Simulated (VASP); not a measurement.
# CdP3 (P6_3/m) in VASP: further runs

Runs on CdP3. Level: PBE. Tasks: single point.

Everything below comes from runs of VASP 6.6.1. Logs are shortened: lines on timing, memory, paths and dates and some standing lists are left out, and cuts for length are marked.

## 1. The cell of the first run

It takes space group P6_3/m (No. 176, hexagonal). Conventional cell: a = 6.507 Å, b = 6.507 Å, c = 4.817 Å, α = 90.00°, β = 90.00°, γ = 120.00°. Within 3.8 Å of Cd (site symmetry -6) lie 12 P at 2.90 to 3.73 Å. Within 3.0 Å of P (site symmetry m) lie 6 P at 2.30 to 2.75 Å and 1 Cd at 2.90 Å.

## 2. Single point, PBE

Contents of INCAR:

```
ALGO     = Fast           # electronic algorithm
EDIFF    = 1E-6           # SCF threshold, eV
ENCUT    = 520            # plane-wave cutoff, eV
GGA      = PE             # functional
ISIF     = 2              # what is computed and relaxed
ISMEAR   = 0              # smearing method
LASPH    = T              # aspherical terms in the spheres
LCHARG   = T              # write CHGCAR
LELF     = T              # ELF
LREAL    = F              # projectors in reciprocal space
LVHAR    = T            
LWAVE    = F              # write WAVECAR
NBANDS   = 37             # bands
NELM     = 80             # most SCF steps
PREC     = Accurate       # precision mode
SIGMA    = 0.1            # smearing width, eV
```

Contents of KPOINTS:

```
k-points
0
Gamma
  3 3 4
```

Contents of POSCAR:

```
CdP3
1.0
    6.5074858434      0.0000000000      0.0000000000
   -3.2537429217      5.6356480551      0.0000000000
    0.0000000000      0.0000000000      4.8172966563
Cd P
2 6
Direct
    0.3333333333      0.6666666667      0.2500000000
    0.6666666667      0.3333333333      0.7500000000
   -0.0468704077      0.1764790768      0.2500000000
    0.7766505155     -0.0468704077      0.7500000000
    0.8235209232      0.7766505155      0.2500000000
    1.0468704077      0.8235209232      0.7500000000
    0.2233494845      1.0468704077      0.2500000000
    0.1764790768      0.2233494845      0.7500000000
```

Potentials or basis: VASP PAW PBE potentials, release 64 (Cd, P).

Run with:

```
> cat potpaw_PBE.64/Cd/POTCAR potpaw_PBE.64/P/POTCAR > POTCAR
> mpirun -np 1 vasp_std > vasp.out
```

OUTCAR:

```text
EDIFF = 1E-6
   ENCUT = 520
   GGA = PE
   ISIF = 2
   ISMEAR = 0
   LASPH = T
   LREAL = F
   NELM = 80
   PREC = Accurate

 ion  position               nearest neighbor table
   1  0.333  0.667  0.250-   7 2.90   3 2.90   5 2.90
   2  0.667  0.333  0.750-   4 2.90   6 2.90   8 2.90
   3  0.953  0.176  0.250-   5 2.30   7 2.30   4 2.75   4 2.75   8 2.75   8 2.75   1 2.90
   4  0.777  0.953  0.750-   8 2.30   6 2.30   3 2.75   3 2.75   5 2.75   5 2.75   2 2.90
   5  0.824  0.777  0.250-   3 2.30   7 2.30   4 2.75   4 2.75   6 2.75   6 2.75   1 2.90
   6  0.047  0.824  0.750-   8 2.30   4 2.30   7 2.75   7 2.75   5 2.75   5 2.75   2 2.90
   7  0.223  0.047  0.250-   5 2.30   3 2.30   6 2.75   6 2.75   8 2.75   8 2.75   1 2.90
   8  0.176  0.223  0.750-   6 2.30   4 2.30   7 2.75   7 2.75   3 2.75   3 2.75   2 2.90

  LATTYP: Found a hexagonal cell.
 ALAT       =     6.5074858434
 C/A-ratio  =     0.7402700171

  Lattice vectors:

 A1 = (   6.5074858434,   0.0000000000,   0.0000000000)
 A2 = (  -3.2537429217,   5.6356480551,   0.0000000000)
 A3 = (   0.0000000000,   0.0000000000,   4.8172966563)

Analysis of symmetry for initial positions (statically):
=====================================================================
 Subroutine PRICEL returns:
 Original cell was already a primitive cell.

 Routine SETGRP: Setting up the symmetry group for a
 hexagonal supercell.

 Subroutine GETGRP returns: Found 12 space group operations
 (whereof  6 operations were pure point group operations)
 out of a pool of 24 trial point group operations.

The static configuration has the point symmetry S_6 .
 The point group associated with its full space group is C_6h.

Analysis of symmetry for dynamics (positions and initial velocities):
=====================================================================
 Subroutine PRICEL returns:
 Original cell was already a primitive cell.

 Routine SETGRP: Setting up the symmetry group for a
 hexagonal supercell.

 Subroutine GETGRP returns: Found 12 space group operations
 (whereof  6 operations were pure point group operations)
 out of a pool of 24 trial point group operations.

The dynamic configuration has the point symmetry S_6 .
 The point group associated with its full space group is C_6h.

 Subroutine INISYM returns: Found 12 space group operations
 (whereof  6 operations are pure point group operations),
 and found     1 'primitive' translations

[... 97 lines left out ...]
   ISYM   =      2    0-nonsym 1-usesym 2-fastsym
   POTIM  = 0.5000    time-step for ionic-motion
   TEBEG  =    0.0;   TEEND  =   0.0 temperature during run
   PSTRESS=    0.0 pullay stress
   NELECT =      54.0000    total number of electrons
   NUPDOWN=      -1.0000    fix difference up-down
   EMIN   =  10.00;   EMAX   =-10.00  energy-range for DOS
   EFERMI =   0.00;   METHOD = LEGACY
   ISMEAR =     0;   SIGMA  =   0.10  broadening in eV -4-tet -1-fermi 0-gaus
   EFERMI_NEDOS =   21; number of points for ismear=-14 and -15
   IALGO  =     68    algorithm
   IMIX   =      4    mixing-type and parameters
     AMIX     =   0.40;   BMIX     =  1.00
     AMIX_MAG =   1.60;   BMIX_MAG =  1.00
  volume/ion in A,a.u.               =      22.08       149.03
  Fermi-wavevector in a.u.,A,eV,Ry     =   1.102772  2.083938 16.546142  1.216107
  Thomas-Fermi vector in A             =   2.239220
   LORBIT       =      0    0 simple, 1 ext, 2 COOP (PROOUT), +10 PAW based schemes
   GGA     = PE    functional components
   LHFCALC =     F    Hartree Fock is set to
   AEXX    =    0.0000 exact exchange contribution
   IVDW    =     0    specifies the selected vdW correction
   LEPSILON=     F    determine dielectric tensor
   LRPA    =     F    only Hartree local field effects (RPA)
 non-spin polarized calculation
 RMM-DIIS sequential band-by-band and
 Gauss-broadening in eV      SIGMA  =   0.10
  energy-cutoff  :      520.00
  volume of cell :      176.67
 maximum number of plane-waves:      4782
   NGX = 25   NGY = 25   NGZ = 17

 number of electron      54.0000016 magnetization

 Free energy of the ion-electron system (eV)
  ---------------------------------------------------
  ext. energy  EPLUGINS =         0.00000000
  ---------------------------------------------------
  free energy    TOTEN  =       -30.59176163 eV

  energy without entropy =      -30.57171002  energy(sigma->0) =      -30.58173583

 E-fermi :   4.6931     XC(G=0):  -9.5758

 val. band max:        4.4895011854   @ k =   0.3333   0.3333   0.2500
 cond. band min:       4.7316435472   @ k =   0.3333   0.3333   0.5000
 fundamental gap:      0.2421423617
 Fermi energy:         4.6931204826

 k-point     1 :       0.0000    0.0000    0.0000
  band No.  band energies     occupation
      1     -11.3271      2.00000
      2      -7.1468      2.00000
      3      -6.6029      2.00000
      4      -6.6029      2.00000
      5      -4.0672      2.00000
      6      -4.0672      2.00000
[... 349 lines left out ...]
     36       7.5859      0.00000
     37       8.3032      0.00000

------------------------ aborting loop because EDIFF is reached ----------------------------------------

  FORCE on cell =-STRESS in cart. coord.  units (eV):
  Direction    XX          YY          ZZ          XY          YZ          ZX
  --------------------------------------------------------------------------------------
  -------------------------------------------------------------------------------------
  Total        0.0120374      0.0120374     -0.2532088     -0.0000001      0.0000000      0.0000000
  in kB        0.1091645      0.1091645     -2.2963016     -0.0000013      0.0000000      0.0000000
  external PRESSURE =      -0.6926575 kB  Pullay stress =       0.0000000 kB

 VOLUME and BASIS-vectors are now :
 -----------------------------------------------------------------------------
  energy-cutoff  :      520.00
  volume of cell :      176.67
      direct lattice vectors                 reciprocal lattice vectors
     6.507485843  0.000000000  0.000000000     0.153669178  0.088720941  0.000000000
    -3.253742922  5.635648055  0.000000000     0.000000000  0.177441882  0.000000000
     0.000000000  0.000000000  4.817296656     0.000000000  0.000000000  0.207585306

 POSITION                                       TOTAL-FORCE (eV/Angst)
 -----------------------------------------------------------------------------------
     -0.00000      3.75710      1.20432        -0.000000     -0.000000     -0.000000
      3.25374      1.87855      3.61297        -0.000000     -0.000000      0.000000
      5.62826      0.99457      1.20432         0.057123     -0.078122     -0.000000
      1.95280      5.37150      3.61297         0.096217      0.010409      0.000000
      2.83203      4.37693      1.20432         0.039094      0.088531      0.000000
     -2.37452      4.64107      3.61297        -0.057123      0.078122      0.000000
      1.30094      0.26415      1.20432        -0.096217     -0.010409      0.000000
      0.42171      1.25872      3.61297        -0.039094     -0.088531     -0.000000
 -----------------------------------------------------------------------------------
    total drift:                                0.000000     -0.000000      0.000000

  FREE ENERGIE OF THE ION-ELECTRON SYSTEM (eV)
  ---------------------------------------------------
  free  energy   TOTEN  =       -30.5917616304 eV

  energy  without entropy=      -30.5717100199  energy(sigma->0) =      -30.58173583
```

Wall time 1.9 min (1 thread of Oxide Virtual Turin-like, shared host); peak memory 0.25 GiB.

Results:

- Free energy: -30.5918 eV
- Pressure: -0.1 GPa
- Largest force: 0.097 eV/Å
- Band gap on the k mesh: zero (bands 27 and 28 overlap by 2.12 eV)

Forces in eV/Å, atoms in the order of the input:
```
Cd   0.000  0.000  0.000
Cd   0.000  0.000  0.000
P    0.057 -0.078  0.000
P    0.096  0.010  0.000
P    0.039  0.089  0.000
P   -0.057  0.078  0.000
P   -0.096 -0.010  0.000
P   -0.039 -0.089  0.000
```

Levels at points of the mesh, in eV from the Fermi level:
```tsv
k point	band 25	band 26	band 27	band 28	band 29	band 30
(0.00, 0.00, 0.00)	-2.11	-2.11	0.23	1.22	1.22	1.69
(0.00, 0.00, 0.50)	-1.73	-1.73	1.60	1.60	1.60	1.60
```

Caveat: the k points lie up to 0.37 Å⁻¹ apart, too coarse for converged energies and pressures of a metal.

## 3. Single point, PBE

This run uses another cell than the first one, of 26.55 Å³/atom.

Contents of INCAR:

```
SYSTEM = CdP3
  ALGO = Fast
  EDIFF = 1E-6
  ENCUT = 520
  GGA = PE
  ISIF = 2
  ISMEAR = 0
  LASPH = .True.
  LCHARG = .False.
  LREAL = .False.
  LWAVE = .False.
  NBANDS = 37
  NELM = 80
  PREC = Accurate
  SIGMA = 0.1
```

Contents of KPOINTS:

```
k-points
0
Gamma
  6 6 8
  0 0 0
```

Contents of POSCAR:

```
CdP3
1.0
    6.9243456223      0.0000000000      0.0000000000
   -3.4621728111      5.9966592135      0.0000000000
    0.0000000000      0.0000000000      5.1156581619
Cd P
2 6
Direct
    0.3333333333      0.6666666667      0.2500000000
    0.6666666667      0.3333333333      0.7500000000
    0.9601056638      0.1616126048      0.2500000000
    0.7984930590      0.9601056638      0.7500000000
    0.8383873952      0.7984930590      0.2500000000
    0.0398943362      0.8383873952      0.7500000000
    0.2015069410      0.0398943362      0.2500000000
    0.1616126048      0.2015069410      0.7500000000
```

Potentials or basis: VASP PAW PBE potentials, release 64 (Cd, P).

Run with:

```
> cat potpaw_PBE.64/Cd/POTCAR potpaw_PBE.64/P/POTCAR > POTCAR
> mpirun -np 1 vasp_std > vasp.out
```

OUTCAR:

```text
SYSTEM = CdP3
   EDIFF = 1E-6
   ENCUT = 520
   GGA = PE
   ISIF = 2
   ISMEAR = 0
   LASPH = .True.
   LREAL = .False.
   NELM = 80
   PREC = Accurate

 ion  position               nearest neighbor table
   1  0.333  0.667  0.250-   7 3.14   3 3.14   5 3.14
   2  0.667  0.333  0.750-   4 3.14   6 3.14   8 3.14
   3  0.960  0.162  0.250-   7 2.22   5 2.22   8 2.86   8 2.86   4 2.86   4 2.86   1 3.14
   4  0.798  0.960  0.750-   6 2.22   8 2.22   5 2.86   5 2.86   3 2.86   3 2.86   2 3.14
   5  0.838  0.798  0.250-   3 2.22   7 2.22   4 2.86   4 2.86   6 2.86   6 2.86   1 3.14
   6  0.040  0.838  0.750-   4 2.22   8 2.22   5 2.86   5 2.86   7 2.86   7 2.86   2 3.14
   7  0.202  0.040  0.250-   3 2.22   5 2.22   8 2.86   8 2.86   6 2.86   6 2.86   1 3.14
   8  0.162  0.202  0.750-   6 2.22   4 2.22   7 2.86   7 2.86   3 2.86   3 2.86   2 3.14

  LATTYP: Found a hexagonal cell.
 ALAT       =     6.9243456223
 C/A-ratio  =     0.7387930125

  Lattice vectors:

 A1 = (   6.9243456223,   0.0000000000,   0.0000000000)
 A2 = (  -3.4621728111,   5.9966592135,   0.0000000000)
 A3 = (   0.0000000000,   0.0000000000,   5.1156581619)

Analysis of symmetry for initial positions (statically):
=====================================================================
 Subroutine PRICEL returns:
 Original cell was already a primitive cell.

 Routine SETGRP: Setting up the symmetry group for a
 hexagonal supercell.

 Subroutine GETGRP returns: Found 12 space group operations
 (whereof  6 operations were pure point group operations)
 out of a pool of 24 trial point group operations.

The static configuration has the point symmetry S_6 .
 The point group associated with its full space group is C_6h.

Analysis of symmetry for dynamics (positions and initial velocities):
=====================================================================
 Subroutine PRICEL returns:
 Original cell was already a primitive cell.

 Routine SETGRP: Setting up the symmetry group for a
 hexagonal supercell.

[... 144 lines left out ...]
   AEXX    =    0.0000 exact exchange contribution
   IVDW    =     0    specifies the selected vdW correction
   LEPSILON=     F    determine dielectric tensor
   LRPA    =     F    only Hartree local field effects (RPA)
 non-spin polarized calculation
 RMM-DIIS sequential band-by-band and
 Gauss-broadening in eV      SIGMA  =   0.10
  energy-cutoff  :      520.00
  volume of cell :      212.42
 maximum number of plane-waves:      5756
 NGX is ok and might be reduce to    54

 number of electron      54.0000005 magnetization

 Free energy of the ion-electron system (eV)
  ---------------------------------------------------
  ext. energy  EPLUGINS =         0.00000000
  ---------------------------------------------------
  free energy    TOTEN  =       -30.38391599 eV

  energy without entropy =      -30.36516032  energy(sigma->0) =      -30.37453816

 E-fermi :   2.8745     XC(G=0):  -8.6197

 val. band max:        2.8693212537   @ k =   0.3333   0.0000   0.3750
 cond. band min:       2.8824286373   @ k =   0.5000   0.0000   0.3750
 fundamental gap:      0.0131073837
 Fermi energy:         2.8745406503

 k-point     1 :       0.0000    0.0000    0.0000
  band No.  band energies     occupation
      1     -12.7093      2.00000
      2      -9.5643      2.00000
      3      -7.5075      2.00000
      4      -7.5075      2.00000
      5      -5.1467      2.00000
      6      -5.1467      2.00000
[... 949 lines left out ...]
     36       6.5884      0.00000
     37       6.5885      0.00000

 [... further k-points ...]

------------------------ aborting loop because EDIFF is reached ----------------------------------------

  FORCE on cell =-STRESS in cart. coord.  units (eV):
  Direction    XX          YY          ZZ          XY          YZ          ZX
  --------------------------------------------------------------------------------------
  -------------------------------------------------------------------------------------
  Total       -0.2855020     -0.2855020     -0.0490130     -0.0000000     -0.0000000      0.0000000
  in kB       -2.1534269     -2.1534269     -0.3696856     -0.0000003     -0.0000000      0.0000000
  external PRESSURE =      -1.5588465 kB  Pullay stress =       0.0000000 kB

 VOLUME and BASIS-vectors are now :
 -----------------------------------------------------------------------------
  energy-cutoff  :      520.00
  volume of cell :      212.42
      direct lattice vectors                 reciprocal lattice vectors
     6.924345622  0.000000000  0.000000000     0.144417979  0.083379759  0.000000000
    -3.462172811  5.996659214  0.000000000     0.000000000  0.166759518  0.000000000
     0.000000000  0.000000000  5.115658162     0.000000000  0.000000000  0.195478269

 POSITION                                       TOTAL-FORCE (eV/Angst)
 -----------------------------------------------------------------------------------
     -0.00000      3.99777      1.27891        -0.000000      0.000000     -0.000000
      3.46217      1.99889      3.83674        -0.000000      0.000000     -0.000000
      6.08857      0.96914      1.27891         0.059662     -0.075597      0.000000
      2.20499      5.75743      3.83674         0.095300      0.013870      0.000000
      3.04076      4.78829      1.27891         0.035638      0.089467     -0.000000
     -2.62640      5.02752      3.83674        -0.059662      0.075597     -0.000000
      1.25718      0.23923      1.27891        -0.095300     -0.013870     -0.000000
      0.42141      1.20837      3.83674        -0.035638     -0.089467      0.000000
 -----------------------------------------------------------------------------------
    total drift:                               -0.000000      0.000000     -0.000000

  FREE ENERGIE OF THE ION-ELECTRON SYSTEM (eV)
  ---------------------------------------------------
  free  energy   TOTEN  =       -30.3839159905 eV

  energy  without entropy=      -30.3651603229  energy(sigma->0) =      -30.37453816
```

Wall time 11 min (1 thread of Oxide Virtual Turin-like, shared host); peak memory 0.43 GiB.

What came out:

| Property | Result |
| --- | --- |
| Free energy | -30.3839 eV |
| Pressure | -0.2 GPa |
| Largest force | 0.096 eV/Å |
| Band gap on the k mesh | zero (bands 27 and 28 overlap by 1.41 eV) |

Forces on the atoms (eV/Å):
```
Cd   0.000  0.000  0.000
Cd   0.000  0.000  0.000
P    0.060 -0.076  0.000
P    0.095  0.014  0.000
P    0.036  0.089  0.000
P   -0.060  0.076  0.000
P   -0.095 -0.014  0.000
P   -0.036 -0.089  0.000
```

Levels at points of the mesh, in eV from the Fermi level:
| k point | band 24 | band 25 | band 26 | band 27 | band 28 | band 29 | band 30 | band 31 |
| --- | --- | --- | --- | --- | --- | --- | --- | --- |
| (0.00, 0.00, 0.00) | -2.06 | -1.86 | -1.86 | -0.35 | 1.96 | 1.96 | 2.30 | 2.30 |
| (0.50, 0.00, 0.00) | -2.73 | -1.92 | -1.18 | -0.27 | 0.43 | 1.44 | 1.57 | 2.16 |
| (0.00, 0.00, 0.50) | -2.76 | -1.08 | -1.08 | 1.31 | 1.31 | 1.31 | 1.31 | 1.90 |
| (0.50, 0.00, 0.50) | -2.71 | -1.21 | -1.21 | 1.18 | 1.18 | 1.25 | 1.25 | 1.53 |

The gap in the log of VASP goes by the Fermi energy; the results here count the filled bands.